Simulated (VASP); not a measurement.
A run of VASP 6.6.1 is set up as follows.

File INCAR:

```
PREC = Accurate ; ENCUT = 520
EDIFF = 1E-6 ; ISMEAR = 0
SIGMA = 0.15 ; LREAL = F
LASPH = T ; NELM = 100
ALGO = Normal ; ISIF = 2
LWAVE = F ; LCHARG = F
GGA = PS ; NBANDS = 28
```

File KPOINTS:

```
regular mesh
0
Gamma
  12 12 10
```

File POSCAR:

```
SnO
1.0
    3.7775280192      0.0000000000      0.0000000000
    0.0000000000      3.7775280192      0.0000000000
    0.0000000000      0.0000000000      5.0108909175
Sn O
2 2
Direct
    0.0000000000      0.5000000000      0.2425296443
    0.5000000000      0.0000000000      0.7574703557
    0.0000000000      0.0000000000      0.0000000000
    0.5000000000      0.5000000000      0.0000000000
```

Potentials or basis: VASP PAW PBE potentials, release 64 (Sn_d, O).

Launch:

```console
$ cat potpaw_PBE.64/Sn_d/POTCAR potpaw_PBE.64/O/POTCAR > POTCAR
$ mpirun -np 1 vasp_std > vasp.out
```

**Question.** What does it give for the pressure?

**Answer.** -2.6 GPa.

**Question.** What does it give for the band gap on the k mesh?

**Answer.** Zero (bands 20 and 21 overlap by 0.22 eV).

**Question.** Predict the largest force.

**Answer.** 0.767 eV/Å.

Forces in eV/Å, atoms in the order of the input:
```
Sn   0.000  0.000 -0.767
Sn   0.000  0.000  0.767
O    0.000  0.000  0.000
O    0.000  0.000  0.000
```

Caveat: semilocal functionals underestimate gaps, and a narrow one can read as zero; the PAW data sets were made with another functional, which shifts forces and pressure a little; spin-orbit coupling is left out, which moves the levels of the heavy elements.

Run time: the PBEsol single point behind this (4 atoms in its input) took 2 min of wall time on one MPI rank of Intel Xeon 6975P-C (Granite Rapids). The host was shared, so the time is rough.
